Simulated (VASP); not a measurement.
# AlRu in VASP: single point with PBE

Aim: the single point of AlRu with PBE.

All numbers are computed with VASP 6.6.1; they aren't measurements. Logs are shortened: lines on timing, memory, paths and dates and some standing lists are left out, and cuts for length are marked.

### Step 1. The cell of the first run

The cell holds a slab with vacuum, 12 atoms: a = 4.248 Å, b = 5.203 Å, c = 27.923 Å, α = 90.00°, β = 90.00°, γ = 90.00°.

### Step 2. Single point, PBE

File INCAR:

```
SYSTEM = AlRu
PREC     = Accurate       ! precision mode
ENCUT    = 520            ! plane-wave cutoff, eV
EDIFF    = 1E-7           ! SCF threshold, eV
ISMEAR   = 1              ! smearing method
SIGMA    = 0.1            ! smearing width, eV
LREAL    = .False.        ! projectors in reciprocal space
LASPH    = .True.         ! aspherical terms in the spheres
NELM     = 100            ! most SCF steps
ALGO     = Normal         ! electronic algorithm
ISIF     = 2              ! what is computed and relaxed
LWAVE    = .False.        ! write WAVECAR
LCHARG   = .False.        ! write CHGCAR
LDIPOL   = .True.       
IDIPOL   = 3            
DIPOL    = 0.5 0.5 0.500
GGA      = PE             ! functional
NBANDS   = 63             ! bands
```

File KPOINTS:

```
Automatic mesh
0
Gamma
  10 8 1
  0 0 0
```

File POSCAR:

```
AlRu
1.0
    4.2479899936      0.0000000000      0.0000000000
    0.0000000000      5.2027039355      0.0000000000
    0.0000000000      0.0000000000     27.9232938957
Ru Al
6 6
Direct
    0.0000000000     -0.0158064356      0.3960699205
    0.5000000000      0.6906867099      0.4306329514
    0.0000000000      0.3299732409      0.4792828799
    0.5000000000      0.0033605231      0.5207172151
    0.0000000000      0.6426466799      0.5693671249
    0.5000000000      0.3491394172      0.6039301815
    0.0000000000      0.4787214434      0.3939363329
    0.5000000000      0.1881018169      0.4334904460
    0.0000000000      0.8255788449      0.4816428992
    0.5000000000      0.5077549711      0.5183572712
    0.0000000000      0.1452317985      0.5665096347
    0.5000000000      0.8546109897      0.6060636671
```

Potentials or basis: VASP PAW PBE potentials, release 64 (Ru_pv, Al).

Command:

```bash
> cat potpaw_PBE.64/Ru_pv/POTCAR potpaw_PBE.64/Al/POTCAR > POTCAR
> mpirun -np 1 vasp_std > vasp.out
```

OUTCAR:

```text
SYSTEM = AlRu
   PREC = Accurate
   ENCUT = 520
   EDIFF = 1E-7
   ISMEAR = 1
   LREAL = .False.
   LASPH = .True.
   NELM = 100
   ISIF = 2
   GGA = PE

 ion  position               nearest neighbor table
   1  0.000  0.984  0.396-   9 2.53   7 2.57   8 2.59   8 2.59   7 2.63   2 2.79   2 2.79   3 2.94

   2  0.500  0.691  0.431-   8 2.59   7 2.60   7 2.60   8 2.62  10 2.63   9 2.65   9 2.65   1 2.79
                             1 2.79   4 3.00   3 3.14   3 3.14
   3  0.000  0.330  0.479-   7 2.51  10 2.56  10 2.56   9 2.58   8 2.59   8 2.59  11 2.62   9 2.63
                             1 2.94   4 2.96   4 2.96   5 3.00   2 3.14   2 3.14
   4  0.500  0.003  0.521-  12 2.51   9 2.56   9 2.56  10 2.58  11 2.59  11 2.59   8 2.62  10 2.63
                             6 2.94   3 2.96   3 2.96   2 3.00   5 3.14   5 3.14
   5  0.000  0.643  0.569-  11 2.59  12 2.60  12 2.60  11 2.62   9 2.63  10 2.65  10 2.65   6 2.79
                             6 2.79   3 3.00   4 3.14   4 3.14
   6  0.500  0.349  0.604-  10 2.53  12 2.57  11 2.59  11 2.59  12 2.63   5 2.79   5 2.79   4 2.94

   7  0.000  0.479  0.394-   3 2.51   1 2.57   2 2.60   2 2.60   1 2.63   8 2.83   8 2.83   9 3.04

   8  0.500  0.188  0.433-   3 2.59   3 2.59   2 2.59   1 2.59   1 2.59   2 2.62   4 2.62   7 2.83
                             7 2.83  10 2.90   9 3.14   9 3.14
   9  0.000  0.826  0.482-   1 2.53   4 2.56   4 2.56   3 2.58   3 2.63   5 2.63   2 2.65   2 2.65
                            10 2.88  10 2.88  11 2.90   7 3.04   8 3.14   8 3.14
  10  0.500  0.508  0.518-   6 2.53   3 2.56   3 2.56   4 2.58   4 2.63   2 2.63   5 2.65   5 2.65
                             9 2.88   9 2.88   8 2.90  12 3.04  11 3.14  11 3.14
  11  0.000  0.145  0.567-   4 2.59   4 2.59   5 2.59   6 2.59   6 2.59   5 2.62   3 2.62  12 2.83
                            12 2.83   9 2.90  10 3.14  10 3.14
  12  0.500  0.855  0.606-   4 2.51   6 2.57   5 2.60   5 2.60   6 2.63  11 2.83  11 2.83  10 3.04

  LATTYP: Found a simple orthorhombic cell.
 ALAT       =     4.2479899936
 B/A-ratio  =     1.2247448660
 C/A-ratio  =     6.5732955910

  Lattice vectors:

 A1 = (   4.2479899936,   0.0000000000,   0.0000000000)
 A2 = (   0.0000000000,   5.2027039355,   0.0000000000)
 A3 = (   0.0000000000,   0.0000000000,  27.9232938957)

Analysis of symmetry for initial positions (statically):
=====================================================================
 Subroutine PRICEL returns:
 Original cell was already a primitive cell.

 Routine SETGRP: Setting up the symmetry group for a
 simple orthorhombic supercell.

 Subroutine GETGRP returns: Found  4 space group operations
 (whereof  2 operations were pure point group operations)
 out of a pool of  8 trial point group operations.

The static configuration has the point symmetry C_1h.
 The point group associated with its full space group is C_2h.

Analysis of symmetry for dynamics (positions and initial velocities):
=====================================================================
 Subroutine PRICEL returns:
 Original cell was already a primitive cell.

 Routine SETGRP: Setting up the symmetry group for a
 simple orthorhombic supercell.

 Subroutine GETGRP returns: Found  4 space group operations
 (whereof  2 operations were pure point group operations)
 out of a pool of  8 trial point group operations.

The dynamic configuration has the point symmetry C_1h.
 The point group associated with its full space group is C_2h.

 Subroutine INISYM returns: Found  4 space group operations
 (whereof  2 operations are pure point group operations),
 and found     1 'primitive' translations

----------------------------------------------------------------------------------------

                                     Primitive cell

  volume of cell :     617.1337

  direct lattice vectors                    reciprocal lattice vectors
     4.247989994  0.000000000  0.000000000     0.235405451  0.000000000  0.000000000
     0.000000000  5.202703935  0.000000000     0.000000000  0.192207747  0.000000000
     0.000000000  0.000000000 27.923293896     0.000000000  0.000000000  0.035812394

  length of vectors
     4.247989994  5.202703935 27.923293896     0.235405451  0.192207747  0.035812394

  position of ions in fractional coordinates (direct lattice)
     0.000000000  0.984193564  0.396069920
     0.500000000  0.690686710  0.430632951
     0.000000000  0.329973241  0.479282880
     0.500000000  0.003360523  0.520717215
     0.000000000  0.642646680  0.569367125
     0.500000000  0.349139417  0.603930181
[... 47 lines left out ...]

 Following reciprocal coordinates:
            Coordinates               Weight
  0.000000  0.000000  0.000000      1.000000
  0.100000  0.000000  0.000000      2.000000
  0.200000  0.000000  0.000000      2.000000
  0.300000  0.000000  0.000000      2.000000
  0.400000  0.000000  0.000000      2.000000
  0.500000  0.000000  0.000000      1.000000
[... 16 lines left out ...]
  0.400000  0.375000  0.000000      4.000000
  0.500000  0.375000  0.000000      2.000000
 [... further k-points ...]
   k-points           NKPTS =     30   k-points in BZ     NKDIM =     30   number of bands    NBANDS=     63
   number of dos      NEDOS =    301   number of ions     NIONS =     12
   total plane-waves  NPLWV = 268800
   dimension x,y,z NGX =    32 NGY =   40 NGZ =  210
   dimension x,y,z NGXF=    64 NGYF=   80 NGZF=  420
   ions per type =               6   6
   NGX,Y,Z   is equivalent  to a cutoff of  12.52, 12.78, 12.50 a.u.
   NGXF,Y,Z  is equivalent  to a cutoff of  25.05, 25.56, 25.01 a.u.
 SYSTEM =  AlRu
   PREC   = accura    normal or accurate (medium, high low for compatibility)
   ISTART =      0    job   : 0-new  1-cont  2-samecut
   ICHARG =      2    charge: 1-file 2-atom 10-const
   ISPIN  =      1    spin polarized calculation?
   LNONCOLLINEAR =      F non collinear calculations
   LSORBIT =      F    spin-orbit coupling
   LASPH  =      T    aspherical Exc in radial PAW
   ENCUT  =  520.0 eV  38.22 Ry    6.18 a.u.   7.90  9.67 51.92*2*pi/ulx,y,z
   NELM   =    100;   NELMIN=  2; NELMDL= -5     # of ELM steps
   EDIFF  = 0.1E-06   stopping-criterion for ELM
   LREAL  =      F    real-space projection
   EDIFFG = 0.1E-05   stopping-criterion for IOM
   NSW    =      0    number of steps for IOM
   IBRION =     -1    ionic relax: 0-MD 1-quasi-New 2-CG
   NFREE  =      0    steps in history (QN), initial steepest desc. (CG)
   ISIF   =      2    stress and relaxation
   ISYM   =      2    0-nonsym 1-usesym 2-fastsym
   POTIM  = 0.5000    time-step for ionic-motion
   TEBEG  =    0.0;   TEEND  =   0.0 temperature during run
   PSTRESS=    0.0 pullay stress
   NELECT =     102.0000    total number of electrons
   NUPDOWN=      -1.0000    fix difference up-down
   EMIN   =  10.00;   EMAX   =-10.00  energy-range for DOS
   EFERMI =   0.00;   METHOD = LEGACY
   ISMEAR =     1;   SIGMA  =   0.10  broadening in eV -4-tet -1-fermi 0-gaus
   EFERMI_NEDOS =   21; number of points for ismear=-14 and -15
   IALGO  =     38    algorithm
   IMIX   =      4    mixing-type and parameters
     AMIX     =   0.40;   BMIX     =  1.00
     AMIX_MAG =   1.60;   BMIX_MAG =  1.00
  volume/ion in A,a.u.               =      51.43       347.05
  Fermi-wavevector in a.u.,A,eV,Ry     =   0.898425  1.697777 10.982179  0.807167
  Thomas-Fermi vector in A             =   2.021133
   LORBIT       =      0    0 simple, 1 ext, 2 COOP (PROOUT), +10 PAW based schemes
   GGA     = PE    functional components
   LHFCALC =     F    Hartree Fock is set to
   AEXX    =    0.0000 exact exchange contribution
   IVDW    =     0    specifies the selected vdW correction
   LEPSILON=     F    determine dielectric tensor
   LRPA    =     F    only Hartree local field effects (RPA)
 non-spin polarized calculation
 Methfessel and Paxton  Order N= 1 SIGMA  =   0.10
  energy-cutoff  :      520.00
  volume of cell :      617.13
 maximum number of plane-waves:     16684
 NGX is ok and might be reduce to    32
   NGX = 15   NGY = 19   NGZ =103

 dipolmoment           0.000000      0.000000     -0.000000 electrons x Angstroem

 number of electron     101.9999996 magnetization

 dipolmoment           0.000000      0.000000      0.000013 electrons x Angstroem

 Free energy of the ion-electron system (eV)
  ---------------------------------------------------
  ext. energy  EPLUGINS =         0.00000000
  ---------------------------------------------------
  free energy    TOTEN  =       -78.57314206 eV

  energy without entropy =      -78.56692143  energy(sigma->0) =      -78.57106852

 E-fermi :  -0.4881     XC(G=0):  -4.0579

 val. band max:       -0.4919127670   @ k =   0.0000   0.5000   0.0000
 cond. band min:      -0.4790140283   @ k =   0.4000   0.5000   0.0000
 fundamental gap:      0.0128987387
 Fermi energy:        -0.4881137985

 k-point     1 :       0.0000    0.0000    0.0000
  band No.  band energies     occupation
      1     -42.6031      2.00000
      2     -42.5982      2.00000
      3     -42.5638      2.00000
      4     -42.5600      2.00000
      5     -42.5120      2.00000
      6     -42.5120      2.00000
[... 1573 lines left out ...]
     62       2.3062      0.00000
     63       3.7888      0.00000

 [... further k-points ...]

------------------------ aborting loop because EDIFF is reached ----------------------------------------

 vacuum level on the upper side and lower side of the slab       (xc-potential included)        -0.085        -0.085

  FORCE on cell =-STRESS in cart. coord.  units (eV):
  Direction    XX          YY          ZZ          XY          YZ          ZX
  --------------------------------------------------------------------------------------
  -------------------------------------------------------------------------------------
  Total       -4.5602886     -6.6739068      0.0168436      0.0000000     -0.0223845      0.0000000
  in kB      -11.8392356    -17.3265252      0.0437287      0.0000000     -0.0581138      0.0000000
  external PRESSURE =      -9.7073441 kB  Pullay stress =       0.0000000 kB

 VOLUME and BASIS-vectors are now :
 -----------------------------------------------------------------------------
  energy-cutoff  :      520.00
  volume of cell :      617.13
      direct lattice vectors                 reciprocal lattice vectors
     4.247989994  0.000000000  0.000000000     0.235405451  0.000000000  0.000000000
     0.000000000  5.202703935  0.000000000     0.000000000  0.192207747  0.000000000
     0.000000000  0.000000000 27.923293896     0.000000000  0.000000000  0.035812394

 POSITION                                       TOTAL-FORCE (eV/Angst)
 -----------------------------------------------------------------------------------
      0.00000      5.12047     11.05958         0.000000     -0.006982     -0.006665
      2.12399      3.59344     12.02469         0.000000      0.006684      0.000499
      0.00000      1.71675     13.38316         0.000000     -0.003057      0.004224
      2.12399      0.01748     14.54014         0.000000      0.003057     -0.004224
      0.00000      3.34350     15.89861         0.000000     -0.006684     -0.000499
      2.12399      1.81647     16.86372         0.000000      0.006982      0.006665
      0.00000      2.49065     11.00000         0.000000      0.009313     -0.004471
      2.12399      0.97864     12.10448         0.000000     -0.005161     -0.005846
      0.00000      4.29524     13.44906         0.000000      0.003274     -0.006493
      2.12399      2.64170     14.47424         0.000000     -0.003274      0.006493
      0.00000      0.75560     15.81882         0.000000      0.005161      0.005846
      2.12399      4.44629     16.92329         0.000000     -0.009313      0.004471
 -----------------------------------------------------------------------------------
    total drift:                                0.000000     -0.006433      0.002270

  FREE ENERGIE OF THE ION-ELECTRON SYSTEM (eV)
  ---------------------------------------------------
  free  energy   TOTEN  =       -78.5731420628 eV

  energy  without entropy=      -78.5669214320  energy(sigma->0) =      -78.57106852

 vacuum level on the upper side and lower side of the slab         4.004         4.004
```

Run time: 26 min. Hardware: 1 thread of AMD EPYC 9R45 (Zen 5), shared host; peak memory 1.1 GiB.

Results:

```yaml
Free_energy: -78.5731 eV
Largest_force: 0.010 eV/Å
Band_gap_on_the_k_mesh: zero (bands 51 and 52 overlap by 0.39 eV)
```

Forces on the atoms (eV/Å):
```
Ru   0.000 -0.007 -0.007
Ru   0.000  0.007  0.000
Ru   0.000 -0.003  0.004
Ru   0.000  0.003 -0.004
Ru   0.000 -0.007  0.000
Ru   0.000  0.007  0.007
Al   0.000  0.009 -0.004
Al   0.000 -0.005 -0.006
Al   0.000  0.003 -0.006
Al   0.000 -0.003  0.006
Al   0.000  0.005  0.006
Al   0.000 -0.009  0.004
```
